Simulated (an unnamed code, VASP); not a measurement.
# FeCu in VASP and in the unnamed code

File INCAR:

```
SYSTEM = FeCu
ALGO     = Normal         ! electronic algorithm
EDIFF    = 1E-6           ! SCF threshold, eV
ENCUT    = 820            ! plane-wave cutoff, eV
GGA      = PE             ! functional
GGA_COMPAT= .False.      
ISIF     = 2              ! what is computed and relaxed
ISMEAR   = -1             ! smearing method
ISPIN    = 2              ! spin polarisation
LASPH    = .True.         ! aspherical terms in the spheres
LCHARG   = .False.        ! write CHGCAR
LMAXMIX  = 4              ! l up to which the mixer works
LORBIT   = 11             ! projections on sites
LREAL    = .False.        ! projectors in reciprocal space
LWAVE    = .False.        ! write WAVECAR
MAGMOM   = 3 0            ! initial moments
NBANDS   = 28             ! bands
NELM     = 200            ! most SCF steps
PREC     = Accurate       ! precision mode
SIGMA    = 0.03           ! smearing width, eV
```

The input KPOINTS:

```
k-points
0
Gamma
  12 12 7
  0 0 0
```

Contents of POSCAR:

```
FeCu
1.0
    1.3886363482     -1.9193291743      0.0000000000
    1.3886363482      1.9193291743      0.0000000000
    0.0000000000      0.0000000000      3.9953254146
Fe Cu
1 1
Direct
    0.0000000000      0.0000000000      0.0000000000
    0.5000000000      0.5000000000      0.5000000000
```

Input for the unnamed code:

```yaml
crystal:
  lattice:
    - [1.3886363482, -1.9193291743, 0.0]
    - [1.3886363482, 1.9193291743, 0.0]
    - [0.0, 0.0, 3.9953254146]
  atoms:
    - { symbol: Fe, position: [0.0, 0.0, 0.0], spin: 3.0 }
    - { symbol: Cu, position: [0.5, 0.5, 0.5] }
magnetization:
  spin_polarized: true
kpoints:
  mp_grid: { grid: [12, 12, 7] }
scf:
  occupations: { method: fermi_dirac, width: 0.03 }
hamiltonian:
  xc: pbe
  pseudopotentials: { kind: paw }
output:
  forces: true
  stress: true
  eigenvalues: true
  populations: true
```

Change from the starting cell: volume scaled by 0.9, PAW files.

Alike in both runs: task single point; functional PBE; k mesh 12 × 12 × 7; occupations fermi-dirac, width 0.03 eV; collinear spin.

|  | VASP | unnamed code |
| --- | --- | --- |
| version | VASP 6.6.1 | unnamed code |
| potentials or method | VASP PAW PBE potentials, release 64 (Fe_sv, Cu_sv_GW) | PAW with the unnamed code's default frozen-core files, scalar-relativistic |
| plane-wave cutoff (eV) | 820 | 420 |
| valence electrons in the cell | 35 | 35 |

The unnamed code gave:

* pressure (GPa): 21.4
* traceless stress, the component that is largest in VASP (GPa): 0.38
* net moment per atom (μB): 1.14
* size of the moment on the site where the two differ most (μB): 2.22

Question: Estimate VASP's values.

Answer: Pressure (GPa): 20.1; traceless stress, the component that is largest in VASP (GPa): 0.40; net moment per atom (μB): 1.15; size of the moment on the site where the two differ most (μB): 2.19.

Site moments also hang on the region over which each program counts them. With one functional, cell and mesh, what is left measures potentials, basis and numerics.

Time and hardware:

|  | VASP | unnamed code |
| --- | --- | --- |
| wall time | not given | 16 s |
| run on | 1 core | 1 thread |
| processor | Intel Xeon 6975P-C (Granite Rapids) | Arm Neoverse V1 |
| launch command | `mpirun -np 1 vasp_std > vasp.out` | `dft run input.yaml --threads 1 --pin off --max-ram 3072MiB --backend cpu --events-out ev --progress --plain --runs-dir out` |

Each time is that of a single run on a shared host, so it is rough. A time includes anything else that the run computed. The unnamed code was a development build. These times show the scale of the cost.
